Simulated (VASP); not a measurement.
# PtSe2 (P-3m1) in VASP: a series of runs, part 2 of 2

VASP 6.6.1.

### Step 3. Vibrations by perturbation theory, PBEsol

This run uses another cell than the first one, of 20.32 Å³/atom.

The input, INCAR:

```
PREC = Accurate
ENCUT = 520
EDIFF = 1E-8
ISMEAR = -1
SIGMA = 0.15
LREAL = False
LASPH = True
NELM = 60
ALGO = Normal
ISIF = 2
LWAVE = False
LCHARG = True
GGA = PS
NBANDS = 18
IBRION = 8
NSW = 1
```

The input, KPOINTS:

```
regular mesh
0
Gamma
  12 12 8
```

The input, POSCAR:

```
PtSe2
1.0
    3.7659499935      0.0000000000      0.0000000000
   -1.8829749967      3.2614083637      0.0000000000
    0.0000000000      0.0000000000      4.9623379581
Pt Se
1 2
Direct
    0.0000000000      0.0000000000      0.0000000000
    0.3333333333      0.6666666667      0.2560383608
    0.6666666667      0.3333333333      0.7439616392
```

Potentials or basis: VASP PAW PBE potentials, release 64 (Pt, Se).

On the command line:

```bash
> cat potpaw_PBE.64/Pt/POTCAR potpaw_PBE.64/Se/POTCAR > POTCAR
> mpirun -np 1 vasp_std > vasp.out
```

OUTCAR:

```text
PREC = Accurate
   ENCUT = 520
   EDIFF = 1E-8
   ISMEAR = -1
   LREAL = False
   LASPH = True
   NELM = 60
   ISIF = 2
   GGA = PS
   IBRION = 8
   NSW = 1

 ion  position               nearest neighbor table
   1  0.000  0.000  0.000-   2 2.52   3 2.52   2 2.52   3 2.52   3 2.52   2 2.52
   2  0.333  0.667  0.256-   1 2.52   1 2.52   1 2.52
   3  0.667  0.333  0.744-   1 2.52   1 2.52   1 2.52

  LATTYP: Found a hexagonal cell.
 ALAT       =     3.7659499935
 C/A-ratio  =     1.3176855685

  Lattice vectors:

 A1 = (   3.7659499935,   0.0000000000,   0.0000000000)
 A2 = (  -1.8829749967,   3.2614083637,   0.0000000000)
 A3 = (   0.0000000000,   0.0000000000,   4.9623379581)

Analysis of symmetry for initial positions (statically):
=====================================================================
 Subroutine PRICEL returns:
 Original cell was already a primitive cell.

 Routine SETGRP: Setting up the symmetry group for a
 hexagonal supercell.

 Subroutine GETGRP returns: Found 12 space group operations
 (whereof 12 operations were pure point group operations)
 out of a pool of 24 trial point group operations.

The static configuration has the point symmetry D_3d.

Analysis of symmetry for dynamics (positions and initial velocities):
=====================================================================
 Subroutine PRICEL returns:
 Original cell was already a primitive cell.

 Routine SETGRP: Setting up the symmetry group for a
[... 706 lines left out ...]

------------------------ aborting loop because EDIFF is reached ----------------------------------------
[... 11 lines left out ...]
[... ionic steps 8 to 8 ...]

--------------------------------------- Ionic step        9  -------------------------------------------

 Free energy of the ion-electron system (eV)
  ---------------------------------------------------
  ---------------------------------------------------
  free energy    TOTEN  =        -0.08981827 eV

  energy without entropy =       -0.08980108

------------------------ aborting loop because EDIFF is reached ----------------------------------------

 INTERNAL STRAIN TENSOR  FOR ION    2  DIRECTION 3   (eV/Angst):
 -----------------------------------------------------------------------------
   -10.35171 -0.00000  0.00000
    -0.00000-10.35171  0.00000
     0.00000 -0.00000-12.67038

 INTERNAL STRAIN TENSOR FOR ION    3 for displacements in x,y,z  (eV/Angst):
          X           Y           Z          XY          YZ          ZX
  --------------------------------------------------------------------------------
  x    -0.00000     0.00000     0.00000    -4.22223     0.00000     8.16408
  y    -4.22223     4.22223    -0.00000     0.00000     8.82611     0.00000
  z    10.35171    10.35171    12.67038     0.00000    -0.00000    -0.00000

 SECOND DERIVATIVES (NOT SYMMETRIZED)
 ------------------------------------
               1X          1Y          1Z          2X          2Y          2Z          3X          3Y          3Z
  1X   -14.412950   -0.000000    0.000000    7.206475    0.000000    0.000000    7.206475    0.000000    0.000000
  1Y    -0.000000  -14.412950    0.000000    0.000000    7.206475    0.000000    0.000000    7.206475    0.000000
  1Z    -0.000000    0.000000  -14.784389    0.000000   -0.000000    7.392194    0.000000   -0.000000    7.392194
  2X     7.210349    0.000000   -0.000000   -7.292888   -0.000000   -0.000000    0.082540    0.000000    0.000000
  2Y     0.000000    7.210349    0.000000   -0.000000   -7.292888   -0.000000    0.000000    0.082540    0.000000
  2Z    -0.000000    0.000000    7.392343   -0.000000    0.000000   -9.313700   -0.000000    0.000000    1.921357
  3X     7.210349    0.000000   -0.000000    0.082540    0.000000    0.000000   -7.292888   -0.000000   -0.000000
  3Y     0.000000    7.210349    0.000000    0.000000    0.082540    0.000000   -0.000000   -7.292888   -0.000000
  3Z    -0.000000    0.000000    7.392343   -0.000000    0.000000    1.921357   -0.000000    0.000000   -9.313700

 Eigenvectors and eigenvalues of the dynamical matrix
 ----------------------------------------------------

   1 f  =    6.434536 THz    40.429382 2PiTHz  214.633015 cm-1    26.611090 meV
             X         Y         Z           dx          dy          dz
      0.000000  0.000000  0.000000     0.000000    0.000000   -0.668850
     -0.000000  2.174272  1.270549    -0.000000   -0.000000    0.525661
      1.882975  1.087136  3.691789    -0.000000   -0.000000    0.525661
[... 43 lines left out ...]
   9 f/i=    0.000849 THz     0.005334 2PiTHz    0.028316 cm-1     0.003511 meV
             X         Y         Z           dx          dy          dz
      0.000000  0.000000  0.000000    -0.240616    0.703471   -0.000000
     -0.000000  2.174272  1.270549    -0.153040    0.447432   -0.000000
      1.882975  1.087136  3.691789    -0.153040    0.447432   -0.000000

--------------------------------------------------------------------------------------------------------

 ELASTIC MODULI CONTR FROM IONIC RELAXATION (kBar)
 Direction    XX          YY          ZZ          XY          YZ          ZX
 --------------------------------------------------------------------------------
 XX        -628.5234   -374.3674   -613.7637     -0.0000    265.6429      0.0000
 YY        -374.3674   -628.5234   -613.7637     -0.0000   -265.6429     -0.0000
 ZZ        -613.7637   -613.7637   -751.2401     -0.0000      0.0000     -0.0000
 XY          -0.0000     -0.0000     -0.0000   -127.0780     -0.0000    245.7175
 YZ         265.6429   -265.6429      0.0000     -0.0000   -555.2981     -0.0000
 ZX           0.0000     -0.0000     -0.0000    245.7175     -0.0000   -475.1182
 --------------------------------------------------------------------------------
```

OSZICAR:

```text
N       E                     dE             d eps       ncg     rms          rms(c)
DAV:   1     0.107809803662E+03    0.10781E+03   -0.10004E+04  4772   0.107E+03
DAV:   2    -0.116174386617E+02   -0.11943E+03   -0.11551E+03  5776   0.211E+02
[... 76 lines left out ...]
RMM:   7    -0.898204981268E-01   -0.70893E-05   -0.32076E-07  8235   0.234E-03    0.810E-04
RMM:   8    -0.898186458214E-01    0.18523E-05   -0.76049E-08  8384   0.543E-04    0.164E-04
RMM:   9    -0.898182991375E-01    0.34668E-06   -0.13980E-08  8478   0.124E-04    0.532E-05
RMM:  10    -0.898182555116E-01    0.43626E-07   -0.67750E-09  8478   0.799E-05    0.119E-05
RMM:  11    -0.898182762448E-01   -0.20733E-07   -0.54013E-09  8651   0.446E-05    0.305E-06
RMM:  12    -0.898182727840E-01    0.34609E-08    0.45226E-09  8059   0.373E-05    0.780E-07
 Linear response finished
```

stdout:

```text
POSCAR found type information on POSCAR PtSe
 POSCAR found :  2 types and       3 ions
 scaLAPACK will be used
 -----------------------------------------------------------------------------
|                                                                             |
|                                                                             |
|     You enforced a specific xc type in the INCAR file but a different       |
|     I HOPE YOU KNOW WHAT YOU ARE DOING!                                     |
|                                                                             |
 -----------------------------------------------------------------------------

 LDA part: xc-table for (Slater+PW92), standard interpolation
 POSCAR, INCAR and KPOINTS ok, starting setup
 FFT: planning ... GRIDC
 FFT: planning ... GRID_SOFT
 FFT: planning ... GRID
 WAVECAR not read
 entering main loop
 Linear response reoptimize wavefunctions to high precision
 Linear response DOF=           4
 Linear response progress:
 first order change of Fermi-energy  -0.46852E-04
 force on displaced ion       1 direction 1 : -14.413   0.000   0.000
 Linear response progress:
 first order change of Fermi-energy  -0.28572E-03
 force on displaced ion       1 direction 3 :  -0.000  -0.000 -14.784
 Linear response progress:
 first order change of Fermi-energy  -0.83843E-05
 force on displaced ion       2 direction 1 :  -7.293   0.001   0.000
 Linear response progress:
 first order change of Fermi-energy  -0.82603E+00
 force on displaced ion       2 direction 3 :   0.000  -0.000  -9.314
 Linear response finished
```

Wall time 28 min (1 thread of Intel Xeon Platinum 8259CL at 2.50GHz (Skylake/Cascade Lake), shared host); peak memory 1.5 GiB.

Results:

* Highest phonon frequency at Γ, LO-TO splitting left out: 215 cm⁻¹

Phonon frequencies in cm⁻¹ (negative: imaginary):
| q point | frequencies |
| --- | --- |
| (0.000, 0.000, 0.000) | 0 0 0 159 159 197 212 212 215 |

Caveat: the PAW data sets were made with another functional, which shifts forces and pressure a little; spin-orbit coupling is left out, which moves the levels of the heavy elements.
